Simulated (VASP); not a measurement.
VN2: single point with PBEsol

Crystal: VN2.

```
CELL_PARAMETERS angstrom
-2.06371 2.06371 2.61635
2.06371 -2.06371 2.61635
2.06371 2.06371 -2.61635
ATOMIC_POSITIONS crystal
V 0.25000 0.25000 0.00000
V 0.75000 0.75000 0.00000
N 0.11426 0.61426 0.72852
N 0.61426 0.88574 0.50000
N 0.88574 0.38574 0.27148
N 0.38574 0.11426 0.50000
```

This cell differs from its parent crystal: ratio of the length along z to the lengths across it x 1.1, volume and fractional coordinates fixed.

```json
{"Program": "VASP 6.6.1", "Task": "single point", "Functional": "PBEsol", "Potentials or basis": "VASP PAW PBE potentials, release 64 (V_sv, N)", "Cutoff": "520 eV", "k mesh": "18 × 18 × 18", "Occupations": "gaussian, width 0.15 eV", "Spin": "no spin polarisation", "Dipole correction": "no", "Further INCAR settings": "ALGO = Normal; EDIFF = 1e-06; NBANDS = 32"}
```

The pressure is 5.9 GPa. The largest force is 0.636 eV/Å. The band gap on the k mesh is zero (bands 23 and 24 overlap by 0.66 eV).

Forces on the atoms (eV/Å):
```
V    0.000  0.000  0.000
V    0.000  0.000  0.000
N    0.450  0.450  0.000
N   -0.450  0.450  0.000
N   -0.450 -0.450  0.000
N    0.450 -0.450  0.000
```

Stress tensor (GPa, compression positive):
```
 21.36   0.00   0.00
  0.00  21.36   0.00
  0.00   0.00 -25.11
```

Levels at points of the mesh, in eV from the Fermi level:
```
           k point  band 19  band 20  band 21  band 22  band 23  band 24  band 25  band 26  band 27  band 28
(0.00, 0.00, 0.00)    -3.75    -3.01    -2.61    -2.61    -1.95     0.73     0.73     1.01     1.07     1.80
(0.50, 0.00, 0.00)    -3.37    -3.37    -3.25    -3.25     0.31     0.31     0.84     0.84     0.89     0.89
(0.50, 0.50, 0.00)    -5.22    -4.65    -2.78    -2.49    -0.98     0.47     0.55     1.39     1.76     2.19
(0.50, 0.50, 0.50)    -5.38    -2.81    -2.81    -0.95    -0.40     0.24     0.34     0.81     1.59     2.20
```

It took 12 min on 1 thread of Intel Xeon 8259CL, with other jobs on the host, peak memory 0.59 GiB.

Caveat: the stress differs along the axes, from -25 to 21 GPa; the PAW data sets were made with another functional, which shifts forces and pressure a little; the run has no spin polarisation.
